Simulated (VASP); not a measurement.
# ScGaN (P-6m2) in VASP: notebook

ScGaN is run at these levels: PBE; tasks: single point, relaxation of cell and atoms.

Everything below comes from runs of VASP 6.6.1. Logs are shortened: lines on timing, memory, paths and dates and some standing lists are left out, and cuts for length are marked.

## 1. The cell of the first run

Symmetry: P-6m2, No. 187, hexagonal system. The conventional cell has a = 3.534 Å, b = 3.534 Å, c = 4.926 Å, α = 90.00°, β = 90.00°, γ = 120.00°. Sc (site symmetry -6m2) has 3 N at 2.04 Å within 2.7 Å. Ga (site symmetry -6m2) has 6 Sc at 3.20 Å and 6 N at 3.20 Å and 6 Ga at 3.53 Å within 4.2 Å. Within 2.7 Å of N (site symmetry -6m2) lie 3 Sc at 2.04 Å.

The cell was generated, and may not be a known phase.

## 2. Single point, PBE

INCAR reads:

```
PREC = Accurate
ENCUT = 520
EDIFF = 1E-7
ISMEAR = 0
SIGMA = 0.1
LREAL = F
LASPH = T
NELM = 100
ALGO = Normal
ISIF = 2
LWAVE = F
LCHARG = F
GGA = PE
NBANDS = 22
```

KPOINTS reads:

```
Automatic mesh
0
Gamma
  18 18 10
```

POSCAR reads:

```
ScGaN
1.0
    3.5336626312      0.0000000000      0.0000000000
   -1.7668313156      3.0602416070      0.0000000000
    0.0000000000      0.0000000000      4.9259884264
Sc Ga N
1 1 1
Direct
    0.6666666667      0.3333333333      0.5000000000
    0.0000000000      0.0000000000      0.0000000000
    0.3333333333      0.6666666667      0.5000000000
```

Potentials or basis: VASP PAW PBE potentials, release 64 (Sc_sv, Ga_d, N).

Command:

```bash
> cat potpaw_PBE.64/Sc_sv/POTCAR potpaw_PBE.64/Ga_d/POTCAR potpaw_PBE.64/N/POTCAR > POTCAR
> mpirun -np 1 vasp_std > vasp.out
```

OUTCAR:

```text
PREC = Accurate
   ENCUT = 520
   EDIFF = 1E-7
   ISMEAR = 0
   LREAL = F
   LASPH = T
   NELM = 100
   ISIF = 2
   GGA = PE

 ion  position               nearest neighbor table
   1  0.667  0.333  0.500-   3 2.04   3 2.04   3 2.04
   2  0.000  0.000  0.000-
   3  0.333  0.667  0.500-   1 2.04   1 2.04   1 2.04

  LATTYP: Found a hexagonal cell.
 ALAT       =     3.5336626312
 C/A-ratio  =     1.3940177489

  Lattice vectors:

 A1 = (   3.5336626312,   0.0000000000,   0.0000000000)
 A2 = (  -1.7668313156,   3.0602416070,   0.0000000000)
 A3 = (   0.0000000000,   0.0000000000,   4.9259884264)

Analysis of symmetry for initial positions (statically):
=====================================================================
 Subroutine PRICEL returns:
 Original cell was already a primitive cell.

 Routine SETGRP: Setting up the symmetry group for a
 hexagonal supercell.

 Subroutine GETGRP returns: Found 12 space group operations
 (whereof 12 operations were pure point group operations)
 out of a pool of 24 trial point group operations.

The static configuration has the point symmetry D_3h.

Analysis of symmetry for dynamics (positions and initial velocities):
=====================================================================
 Subroutine PRICEL returns:
 Original cell was already a primitive cell.

 Routine SETGRP: Setting up the symmetry group for a
 hexagonal supercell.

 Subroutine GETGRP returns: Found 12 space group operations
 (whereof 12 operations were pure point group operations)
 out of a pool of 24 trial point group operations.

The dynamic configuration has the point symmetry D_3h.

 Subroutine INISYM returns: Found 12 space group operations
 (whereof 12 operations are pure point group operations),
 and found     1 'primitive' translations

----------------------------------------------------------------------------------------

                                     Primitive cell

  volume of cell :      53.2690

  direct lattice vectors                    reciprocal lattice vectors
     3.533662631  0.000000000  0.000000000     0.282992494  0.163385792  0.000000000
    -1.766831316  3.060241607  0.000000000     0.000000000  0.326771585  0.000000000
[... 81 lines left out ...]
   ISPIN  =      1    spin polarized calculation?
   LNONCOLLINEAR =      F non collinear calculations
   LSORBIT =      F    spin-orbit coupling
   LASPH  =      T    aspherical Exc in radial PAW
   ENCUT  =  520.0 eV  38.22 Ry    6.18 a.u.   6.57  6.57  9.16*2*pi/ulx,y,z
   NELM   =    100;   NELMIN=  2; NELMDL= -5     # of ELM steps
   EDIFF  = 0.1E-06   stopping-criterion for ELM
   LREAL  =      F    real-space projection
   EDIFFG = 0.1E-05   stopping-criterion for IOM
   NSW    =      0    number of steps for IOM
   IBRION =     -1    ionic relax: 0-MD 1-quasi-New 2-CG
   NFREE  =      0    steps in history (QN), initial steepest desc. (CG)
   ISIF   =      2    stress and relaxation
   ISYM   =      2    0-nonsym 1-usesym 2-fastsym
   POTIM  = 0.5000    time-step for ionic-motion
   TEBEG  =    0.0;   TEEND  =   0.0 temperature during run
   PSTRESS=    0.0 pullay stress
   NELECT =      29.0000    total number of electrons
   NUPDOWN=      -1.0000    fix difference up-down
   EMIN   =  10.00;   EMAX   =-10.00  energy-range for DOS
   EFERMI =   0.00;   METHOD = LEGACY
   ISMEAR =     0;   SIGMA  =   0.10  broadening in eV -4-tet -1-fermi 0-gaus
   EFERMI_NEDOS =   21; number of points for ismear=-14 and -15
   IALGO  =     38    algorithm
   IMIX   =      4    mixing-type and parameters
     AMIX     =   0.40;   BMIX     =  1.00
     AMIX_MAG =   1.60;   BMIX_MAG =  1.00
  volume/ion in A,a.u.               =      17.76       119.83
  Fermi-wavevector in a.u.,A,eV,Ry     =   1.336748  2.526087 24.312173  1.786894
  Thomas-Fermi vector in A             =   2.465350
   LORBIT       =      0    0 simple, 1 ext, 2 COOP (PROOUT), +10 PAW based schemes
   GGA     = PE    functional components
   LHFCALC =     F    Hartree Fock is set to
   AEXX    =    0.0000 exact exchange contribution
   IVDW    =     0    specifies the selected vdW correction
   LEPSILON=     F    determine dielectric tensor
   LRPA    =     F    only Hartree local field effects (RPA)
 non-spin polarized calculation
 Gauss-broadening in eV      SIGMA  =   0.10
  energy-cutoff  :      520.00
  volume of cell :       53.27
 maximum number of plane-waves:      1471
 NGX is ok and might be reduce to    28

 number of electron      28.9999992 magnetization

 Free energy of the ion-electron system (eV)
  ---------------------------------------------------
  ext. energy  EPLUGINS =         0.00000000
  ---------------------------------------------------
  free energy    TOTEN  =       -19.15945474 eV

  energy without entropy =      -19.15463766  energy(sigma->0) =      -19.15704620

 E-fermi :   4.0248     XC(G=0): -10.2143

 val. band max:        4.0166175010   @ k =   0.3889   0.1111   0.4000
 cond. band min:       4.0254142358   @ k =   0.3333   0.3333   0.0000
 fundamental gap:      0.0087967348
 Fermi energy:         4.0248128054

 k-point     1 :       0.0000    0.0000    0.0000
  band No.  band energies     occupation
      1     -44.8100      2.00000
      2     -23.6542      2.00000
      3     -23.3537      2.00000
      4     -23.3537      2.00000
      5     -11.0426      2.00000
      6     -10.9839      2.00000
[... 589 lines left out ...]
     21       9.5806      0.00000
     22       9.5922      0.00000

 [... further k-points ...]

------------------------ aborting loop because EDIFF is reached ----------------------------------------

  FORCE on cell =-STRESS in cart. coord.  units (eV):
  Direction    XX          YY          ZZ          XY          YZ          ZX
  --------------------------------------------------------------------------------------
  -------------------------------------------------------------------------------------
  Total        0.1944907      0.1944907     -0.0077956      0.0000000      0.0000000      0.0000000
  in kB        5.8497212      5.8497212     -0.2344692      0.0000000      0.0000000      0.0000000
  external PRESSURE =       3.8216577 kB  Pullay stress =       0.0000000 kB

 VOLUME and BASIS-vectors are now :
 -----------------------------------------------------------------------------
  energy-cutoff  :      520.00
  volume of cell :       53.27
      direct lattice vectors                 reciprocal lattice vectors
     3.533662631  0.000000000  0.000000000     0.282992494  0.163385792  0.000000000
    -1.766831316  3.060241607  0.000000000     0.000000000  0.326771585  0.000000000
     0.000000000  0.000000000  4.925988426     0.000000000  0.000000000  0.203004943

 POSITION                                       TOTAL-FORCE (eV/Angst)
 -----------------------------------------------------------------------------------
      1.76683      1.02008      2.46299         0.000000     -0.000000      0.000000
      0.00000      0.00000      0.00000         0.000000      0.000000      0.000000
     -0.00000      2.04016      2.46299        -0.000000     -0.000000      0.000000
 -----------------------------------------------------------------------------------
    total drift:                                0.000000     -0.000000      0.000000

  FREE ENERGIE OF THE ION-ELECTRON SYSTEM (eV)
  ---------------------------------------------------
  free  energy   TOTEN  =       -19.1594547432 eV

  energy  without entropy=      -19.1546376609  energy(sigma->0) =      -19.15704620
```

OSZICAR:

```text
N       E                     dE             d eps       ncg     rms          rms(c)
DAV:   1     0.292165009920E+03    0.29217E+03   -0.14408E+04 10496   0.183E+03
DAV:   2     0.112082294811E+02   -0.28096E+03   -0.27183E+03  9886   0.482E+02
DAV:   3    -0.235250145656E+02   -0.34733E+02   -0.33384E+02 14232   0.148E+02
DAV:   4    -0.248974869882E+02   -0.13725E+01   -0.13692E+01 12868   0.304E+01
DAV:   5    -0.249197072895E+02   -0.22220E-01   -0.22218E-01 12832   0.395E+00    0.166E+01
DAV:   6    -0.199106650401E+02    0.50090E+01   -0.42315E+01 15908   0.396E+01    0.801E+00
DAV:   7    -0.192346544456E+02    0.67601E+00   -0.36076E+00 13554   0.126E+01    0.464E+00
DAV:   8    -0.191903061294E+02    0.44348E-01   -0.76939E-01 13090   0.841E+00    0.214E+00
DAV:   9    -0.191594520208E+02    0.30854E-01   -0.84772E-02 13000   0.361E+00    0.376E-01
DAV:  10    -0.191594163206E+02    0.35700E-04   -0.43903E-03 13572   0.582E-01    0.178E-01
DAV:  11    -0.191594493863E+02   -0.33066E-04   -0.52345E-04 15014   0.221E-01    0.241E-02
DAV:  12    -0.191594551634E+02   -0.57771E-05   -0.37757E-05 11040   0.460E-02    0.821E-03
DAV:  13    -0.191594547895E+02    0.37387E-06   -0.30893E-06 13586   0.178E-02    0.394E-03
DAV:  14    -0.191594546752E+02    0.11431E-06   -0.54640E-07 12624   0.922E-03    0.482E-04
DAV:  15    -0.191594547432E+02   -0.67953E-07   -0.43313E-08  5418   0.191E-03
   1 F= -.19159455E+02 E0= -.19157046E+02  d E =-.481708E-02
```

stdout:

```text
POSCAR found type information on POSCAR ScGaN
 POSCAR found :  3 types and       3 ions
 scaLAPACK will be used
 LDA part: xc-table for (Slater+PW92), standard interpolation
 POSCAR, INCAR and KPOINTS ok, starting setup
 FFT: planning ... GRIDC
 FFT: planning ... GRID_SOFT
 FFT: planning ... GRID
 WAVECAR not read
 entering main loop
```

Wall time 4.6 min (1 thread of Intel Xeon Platinum 8375C at 2.90GHz (Ice Lake), shared host); peak memory 0.4 GiB.

What came out:

```
Free energy            : -19.1595 eV
Pressure               : 0.4 GPa
Band gap on the k mesh : zero (an odd number of electrons rules out a gap without spin polarisation)
```

## 3. Relaxation of cell and atoms, PBE

This run uses another cell than the first one, of 18.14 Å³/atom.

INCAR reads:

```
SYSTEM = ScGaN
PREC = Accurate
ENCUT = 600
EDIFF = 1E-7
ISMEAR = 0
SIGMA = 0.1
LREAL = .False.
LASPH = .True.
NELM = 80
ALGO = Normal
ISIF = 3
LWAVE = .False.
LCHARG = .False.
GGA = PE
IBRION = 2
NSW = 100
EDIFFG = -0.01
```

KPOINTS reads:

```
Automatic mesh
0
Gamma
  18 18 10
  0 0 0
```

POSCAR reads:

```
ScGaN
1.0
    3.5198457005      0.0000000000      0.0000000000
   -1.7599228503      3.0482757940      0.0000000000
    0.0000000000      0.0000000000      5.0711152956
Sc Ga N
1 1 1
Direct
    0.6666666667      0.3333333333      0.5000000000
    0.0000000000      0.0000000000      0.0000000000
    0.3333333333      0.6666666667      0.5000000000
```

Potentials or basis: VASP PAW PBE potentials, release 64 (Sc_sv, Ga_d, N).

Command:

```bash
> cat potpaw_PBE.64/Sc_sv/POTCAR potpaw_PBE.64/Ga_d/POTCAR potpaw_PBE.64/N/POTCAR > POTCAR
> mpirun -np 1 vasp_std > vasp.out
```

Run time: 29 min. Hardware: 1 thread of Intel Xeon Platinum 8375C at 2.90GHz (Ice Lake), shared host; peak memory 0.44 GiB.

The run converged. Its results:

```
Free energy                           : -19.1618 eV
Relaxed volume                        : 17.76 Å³/atom
Relaxed cell                          : a = 3.541 Å, b = 3.541 Å, c = 4.905 Å, α = 90.00°, β = 90.00°, γ = 120.00°
Space group after relaxing (to 0.1 Å) : P-6m2 (No. 187)
Energy gained by relaxing             : 2.1 meV/atom
Ionic steps                           : 9
Pressure after relaxing               : 0.0 GPa
Band gap on the k mesh                : zero (an odd number of electrons rules out a gap without spin polarisation)
```

Step by step:
| step | energy change (eV) | largest force (eV/Å) | pressure (GPa) | volume (Å³) |
| --- | --- | --- | --- | --- |
| 1 | 0.0000 | 0.0000 | 0.37 | 54.41 |
| 2 | -0.0017 | 0.0000 | -0.60 | 54.74 |
| 3 | -0.0017 | 0.0000 | -0.50 | 54.71 |
| 4 | -0.0033 | 0.0000 | -0.43 | 54.41 |
| 5 | -0.0062 | 0.0000 | -0.16 | 53.54 |
| 6 | -0.0064 | 0.0000 | -0.07 | 53.25 |
| 7 | -0.0064 | 0.0000 | -0.09 | 53.31 |
| 8 | -0.0064 | 0.0000 | 0.16 | 53.21 |
| 9 | -0.0064 | 0.0000 | 0.00 | 53.27 |

Final structure:
```
Sc Ga N
1.0
     3.54116    0.00000    0.00000
    -1.77058    3.06673    0.00000
     0.00000    0.00000    4.90550
Sc Ga N
1 1 1
Direct
  0.66667 0.33333 0.50000
  0.00000 0.00000 0.00000
  0.33333 0.66667 0.50000
```

Levels at points of the mesh, in eV from the Fermi level:
| k point | band 12 | band 13 | band 14 | band 15 | band 16 | band 17 |
| --- | --- | --- | --- | --- | --- | --- |
| (0.00, 0.00, 0.00) | -3.31 | -3.31 | -3.26 | 3.01 | 3.01 | 3.18 |
| (0.50, 0.00, 0.00) | -2.94 | -2.26 | -1.93 | -1.82 | 1.37 | 2.56 |
| (0.00, 0.00, 0.50) | -3.28 | -3.28 | -0.94 | -0.53 | 2.77 | 2.77 |
| (0.50, 0.00, 0.50) | -3.84 | -3.18 | -1.75 | 0.50 | 1.19 | 1.64 |
